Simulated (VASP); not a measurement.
# Sc2GeTe2 (P4/mmm) in VASP: a series of runs

Runs on Sc2GeTe2. Level: PBE. Tasks: single point, relaxation of cell and atoms.

Program: VASP 6.6.1. These are calculated values, not measurements. Logs are shortened: lines on timing, memory, paths and dates and some standing lists are left out, and cuts for length are marked.

**1. The cell of the first run**

It takes space group P4/mmm (No. 123, tetragonal). The conventional cell has a = 4.145 Å, b = 4.145 Å, c = 8.085 Å, α = 90.00°, β = 90.00°, γ = 90.00°. Sc (site symmetry 4mm) has 4 Te at 2.50 Å and 1 Ge at 2.65 Å and 1 Sc at 2.79 Å within 3.3 Å. Ge (site symmetry 4/mmm) has 2 Sc at 2.65 Å within 3.5 Å. Within 3.3 Å of Te (site symmetry mmm) lie 4 Sc at 2.50 Å and 4 Te at 2.93 Å.

The cell was generated, and may not be a known phase.

**2. Single point, PBE**

Input file INCAR:

```
PREC = Accurate
ENCUT = 520
EDIFF = 1E-7
ISMEAR = 0
SIGMA = 0.1
LREAL = False
LASPH = True
NELM = 80
ALGO = Normal
ISIF = 2
LWAVE = False
LCHARG = False
GGA = PE
NBANDS = 32
```

Input file KPOINTS:

```
regular mesh
0
Gamma
  4 4 2
```

Input file POSCAR:

```
Sc2GeTe2
1.0
    4.1446208000      0.0000000000      0.0000000000
    0.0000000000      4.1446208000      0.0000000000
    0.0000000000      0.0000000000      8.0853442600
Sc Ge Te
2 1 2
Direct
    0.0000000000      0.0000000000      0.1725645900
    0.0000000000      0.0000000000      0.8274354100
    0.0000000000      0.0000000000      0.5000000000
    0.0000000000      0.5000000000      0.0000000000
    0.5000000000      0.0000000000      0.0000000000
```

Potentials or basis: VASP PAW PBE potentials, release 64 (Sc_sv, Ge_d, Te).

On the command line:

```bash
> cat potpaw_PBE.64/Sc_sv/POTCAR potpaw_PBE.64/Ge_d/POTCAR potpaw_PBE.64/Te/POTCAR > POTCAR
> mpirun -np 1 vasp_std > vasp.out
```

OUTCAR:

```text
PREC = Accurate
   ENCUT = 520
   EDIFF = 1E-7
   ISMEAR = 0
   LREAL = False
   LASPH = True
   NELM = 80
   ISIF = 2
   GGA = PE

 ion  position               nearest neighbor table
   1  0.000  0.000  0.173-   4 2.50   5 2.50   4 2.50   5 2.50   3 2.65   2 2.79
   2  0.000  0.000  0.827-   4 2.50   5 2.50   4 2.50   5 2.50   3 2.65   1 2.79
   3  0.000  0.000  0.500-   1 2.65   2 2.65
   4  0.000  0.500  0.000-   1 2.50   2 2.50   1 2.50   2 2.50   5 2.93   5 2.93   5 2.93   5 2.93

   5  0.500  0.000  0.000-   1 2.50   2 2.50   1 2.50   2 2.50   4 2.93   4 2.93   4 2.93   4 2.93

  LATTYP: Found a simple tetragonal cell.
 ALAT       =     4.1446208000
 C/A-ratio  =     1.9508043438

  Lattice vectors:

 A1 = (   4.1446208000,   0.0000000000,   0.0000000000)
 A2 = (   0.0000000000,   4.1446208000,   0.0000000000)
 A3 = (   0.0000000000,   0.0000000000,   8.0853442600)

Analysis of symmetry for initial positions (statically):
=====================================================================
 Subroutine PRICEL returns:
 Original cell was already a primitive cell.

 Routine SETGRP: Setting up the symmetry group for a
 simple tetragonal supercell.

 Subroutine GETGRP returns: Found 16 space group operations
 (whereof 16 operations were pure point group operations)
 out of a pool of 16 trial point group operations.

The static configuration has the point symmetry D_4h.

Analysis of symmetry for dynamics (positions and initial velocities):
=====================================================================
 Subroutine PRICEL returns:
 Original cell was already a primitive cell.

 Routine SETGRP: Setting up the symmetry group for a
 simple tetragonal supercell.

 Subroutine GETGRP returns: Found 16 space group operations
 (whereof 16 operations were pure point group operations)
 out of a pool of 16 trial point group operations.

The dynamic configuration has the point symmetry D_4h.

 Subroutine INISYM returns: Found 16 space group operations
 (whereof 16 operations are pure point group operations),
 and found     1 'primitive' translations

----------------------------------------------------------------------------------------

                                     Primitive cell

  volume of cell :     138.8891

  direct lattice vectors                    reciprocal lattice vectors
     4.144620800  0.000000000  0.000000000     0.241276596  0.000000000  0.000000000
     0.000000000  4.144620800  0.000000000     0.000000000  0.241276596  0.000000000
     0.000000000  0.000000000  8.085344260     0.000000000  0.000000000  0.123680572

  length of vectors
     4.144620800  4.144620800  8.085344260     0.241276596  0.241276596  0.123680572

  position of ions in fractional coordinates (direct lattice)
     0.000000000  0.000000000  0.172564590
     0.000000000  0.000000000  0.827435410
     0.000000000  0.000000000  0.500000000
     0.000000000  0.500000000  0.000000000
     0.500000000  0.000000000  0.000000000

  ion indices of the primitive-cell ions
   primitive index   ion index
                 1           1
                 2           2
                 3           3
                 4           4
                 5           5

----------------------------------------------------------------------------------------

 KPOINTS: regular mesh

Automatic generation of k-mesh.
 Grid dimensions read from file:
 generate k-points for:    4    4    2

 Generating k-lattice:

  Cartesian coordinates                     Fractional coordinates (reciprocal lattice)
     0.060319149  0.000000000  0.000000000     0.250000000  0.000000000  0.000000000
     0.000000000  0.060319149  0.000000000     0.000000000  0.250000000  0.000000000
     0.000000000  0.000000000  0.061840286     0.000000000  0.000000000  0.500000000

  Length of vectors
     0.060319149  0.060319149  0.061840286

  Shift w.r.t. Gamma in fractional coordinates (k-lattice)
     0.000000000  0.000000000  0.000000000

 Subroutine IBZKPT returns following result:
 ===========================================

 Found     12 irreducible k-points:

 Following reciprocal coordinates:
            Coordinates               Weight
  0.000000  0.000000  0.000000      1.000000
  0.250000  0.000000  0.000000      4.000000
  0.500000  0.000000  0.000000      2.000000
  0.250000  0.250000  0.000000      4.000000
  0.500000  0.250000  0.000000      4.000000
  0.500000  0.500000  0.000000      1.000000
  0.000000  0.000000  0.500000      1.000000
  0.250000  0.000000  0.500000      4.000000
  0.500000  0.000000  0.500000      2.000000
  0.250000  0.250000  0.500000      4.000000
  0.500000  0.250000  0.500000      4.000000
  0.500000  0.500000  0.500000      1.000000
   k-points           NKPTS =     12   k-points in BZ     NKDIM =     12   number of bands    NBANDS=     32
   number of dos      NEDOS =    301   number of ions     NIONS =      5
   total plane-waves  NPLWV =  61440
   dimension x,y,z NGX =    32 NGY =   32 NGZ =   60
   dimension x,y,z NGXF=    64 NGYF=   64 NGZF=  120
   ions per type =               2   1   2
   NGX,Y,Z   is equivalent  to a cutoff of  12.84, 12.84, 12.34 a.u.
   NGXF,Y,Z  is equivalent  to a cutoff of  25.67, 25.67, 24.67 a.u.
 SYSTEM =  unknown system
   PREC   = accura    normal or accurate (medium, high low for compatibility)
   ISTART =      0    job   : 0-new  1-cont  2-samecut
   ICHARG =      2    charge: 1-file 2-atom 10-const
   ISPIN  =      1    spin polarized calculation?
   LNONCOLLINEAR =      F non collinear calculations
   LSORBIT =      F    spin-orbit coupling
   LASPH  =      T    aspherical Exc in radial PAW
   ENCUT  =  520.0 eV  38.22 Ry    6.18 a.u.   7.71  7.71 15.03*2*pi/ulx,y,z
   NELM   =     80;   NELMIN=  2; NELMDL= -5     # of ELM steps
   EDIFF  = 0.1E-06   stopping-criterion for ELM
   LREAL  =      F    real-space projection
   EDIFFG = 0.1E-05   stopping-criterion for IOM
   NSW    =      0    number of steps for IOM
   IBRION =     -1    ionic relax: 0-MD 1-quasi-New 2-CG
   NFREE  =      0    steps in history (QN), initial steepest desc. (CG)
   ISIF   =      2    stress and relaxation
   ISYM   =      2    0-nonsym 1-usesym 2-fastsym
   POTIM  = 0.5000    time-step for ionic-motion
   TEBEG  =    0.0;   TEEND  =   0.0 temperature during run
   PSTRESS=    0.0 pullay stress
   NELECT =      48.0000    total number of electrons
   NUPDOWN=      -1.0000    fix difference up-down
   EMIN   =  10.00;   EMAX   =-10.00  energy-range for DOS
   EFERMI =   0.00;   METHOD = LEGACY
   ISMEAR =     0;   SIGMA  =   0.10  broadening in eV -4-tet -1-fermi 0-gaus
   EFERMI_NEDOS =   21; number of points for ismear=-14 and -15
   IALGO  =     38    algorithm
   IMIX   =      4    mixing-type and parameters
     AMIX     =   0.40;   BMIX     =  1.00
     AMIX_MAG =   1.60;   BMIX_MAG =  1.00
  volume/ion in A,a.u.               =      27.78       187.45
  Fermi-wavevector in a.u.,A,eV,Ry     =   1.148857  2.171024 17.957946  1.319872
  Thomas-Fermi vector in A             =   2.285529
   LORBIT       =      0    0 simple, 1 ext, 2 COOP (PROOUT), +10 PAW based schemes
   GGA     = PE    functional components
   LHFCALC =     F    Hartree Fock is set to
   AEXX    =    0.0000 exact exchange contribution
   IVDW    =     0    specifies the selected vdW correction
   LEPSILON=     F    determine dielectric tensor
   LRPA    =     F    only Hartree local field effects (RPA)
 non-spin polarized calculation
 Gauss-broadening in eV      SIGMA  =   0.10
  energy-cutoff  :      520.00
  volume of cell :      138.89
 maximum number of plane-waves:      3772
 NGX is ok and might be reduce to    32

 number of electron      48.0000002 magnetization

 Free energy of the ion-electron system (eV)
  ---------------------------------------------------
  ext. energy  EPLUGINS =         0.00000000
  ---------------------------------------------------
  free energy    TOTEN  =       -18.15642913 eV

  energy without entropy =      -18.12696738  energy(sigma->0) =      -18.14169826

 E-fermi :   5.0968     XC(G=0):  -9.0434

 val. band max:        5.0803252175   @ k =   0.2500   0.2500   0.0000
 cond. band min:       5.1170011437   @ k =   0.5000   0.2500   0.0000
 fundamental gap:      0.0366759262
 Fermi energy:         5.0968390453

 k-point     1 :       0.0000    0.0000    0.0000
  band No.  band energies     occupation
      1     -44.1308      2.00000
      2     -44.0494      2.00000
      3     -23.1251      2.00000
      4     -23.0782      2.00000
      5     -23.0782      2.00000
      6     -22.9388      2.00000
[... 24 lines left out ...]
     31       7.4082      0.00000
     32       8.0518      0.00000

 k-point     2 :       0.2500    0.0000    0.0000
  band No.  band energies     occupation
      1     -44.1303      2.00000
      2     -44.0471      2.00000
      3     -23.1286      2.00000
      4     -23.1018      2.00000
      5     -23.0749      2.00000
      6     -22.9711      2.00000
[... 24 lines left out ...]
     31       7.9697      0.00000
     32       7.9911      0.00000

 k-point     3 :       0.5000    0.0000    0.0000
  band No.  band energies     occupation
      1     -44.1299      2.00000
      2     -44.0448      2.00000
      3     -23.1426      2.00000
      4     -23.1147      2.00000
      5     -23.0717      2.00000
      6     -23.0028      2.00000
[... 24 lines left out ...]
     31       7.2722      0.00000
     32       8.3107      0.00000

 k-point     4 :       0.2500    0.2500    0.0000
  band No.  band energies     occupation
      1     -44.1299      2.00000
      2     -44.0448      2.00000
      3     -23.1287      2.00000
      4     -23.1059      2.00000
      5     -23.0940      2.00000
      6     -22.9711      2.00000
[... 234 lines left out ...]
     31       7.7061      0.00000
     32       8.0208      0.00000

 k-point    11 :       0.5000    0.2500    0.5000
  band No.  band energies     occupation
      1     -44.1294      2.00000
      2     -44.0427      2.00000
      3     -23.1384      2.00000
      4     -23.1145      2.00000
      5     -23.0916      2.00000
      6     -23.0020      2.00000
[... 24 lines left out ...]
     31       7.8267      0.00000
     32       7.8922      0.00000

 k-point    12 :       0.5000    0.5000    0.5000
  band No.  band energies     occupation
      1     -44.1290      2.00000
      2     -44.0404      2.00000
      3     -23.1340      2.00000
      4     -23.1340      2.00000
      5     -23.0987      2.00000
      6     -23.0015      2.00000
[... 24 lines left out ...]
     31       7.2299      0.00000
     32       8.2194      0.00000

------------------------ aborting loop because EDIFF is reached ----------------------------------------

  FORCE on cell =-STRESS in cart. coord.  units (eV):
  Direction    XX          YY          ZZ          XY          YZ          ZX
  --------------------------------------------------------------------------------------
  -------------------------------------------------------------------------------------
  Total       27.9422359     27.9422359     23.3473148      0.0000000     -0.0000000      0.0000000
  in kB      322.3321434    322.3321434    269.3266947      0.0000000     -0.0000000      0.0000000
  external PRESSURE =     304.6636605 kB  Pullay stress =       0.0000000 kB

 VOLUME and BASIS-vectors are now :
 -----------------------------------------------------------------------------
  energy-cutoff  :      520.00
  volume of cell :      138.89
      direct lattice vectors                 reciprocal lattice vectors
     4.144620800  0.000000000  0.000000000     0.241276596  0.000000000  0.000000000
     0.000000000  4.144620800  0.000000000     0.000000000  0.241276596  0.000000000
     0.000000000  0.000000000  8.085344260     0.000000000  0.000000000  0.123680572

 POSITION                                       TOTAL-FORCE (eV/Angst)
 -----------------------------------------------------------------------------------
      0.00000      0.00000      1.39524        -0.000000      0.000000      7.459156
      0.00000      0.00000      6.69010         0.000000      0.000000     -7.459156
      0.00000      0.00000      4.04267        -0.000000      0.000000     -0.000000
      0.00000      2.07231      0.00000        -0.000000      0.000000     -0.000000
      2.07231      0.00000      0.00000        -0.000000      0.000000     -0.000000
 -----------------------------------------------------------------------------------
    total drift:                                0.000000      0.000000      0.000000

  FREE ENERGIE OF THE ION-ELECTRON SYSTEM (eV)
  ---------------------------------------------------
  free  energy   TOTEN  =       -18.1564291343 eV

  energy  without entropy=      -18.1269673842  energy(sigma->0) =      -18.14169826
```

Run time: 39 s. Hardware: 1 thread of Intel Xeon Platinum 8488C (Sapphire Rapids), shared host; peak memory 0.26 GiB.

Results:

```
Free energy            : -18.1564 eV
Pressure               : 30.5 GPa
Largest force          : 7.459 eV/Å
Band gap on the k mesh : zero (bands 24 and 25 overlap by 0.71 eV)
```

Forces on the atoms (eV/Å):
```
Sc   0.000  0.000  7.459
Sc   0.000  0.000 -7.459
Ge   0.000  0.000  0.000
Te   0.000  0.000  0.000
Te   0.000  0.000  0.000
```

Caveat: the k points lie up to 0.39 Å⁻¹ apart, too coarse for converged energies and pressures of a metal; spin-orbit coupling is left out, which moves the levels of the heavy elements; forces of over 1 eV/Å act on the atoms, so gaps and moduli don't describe the material at rest.

(Continued in part 2 of 3.)

The gap in the log of VASP goes by the Fermi energy; the results here count the filled bands.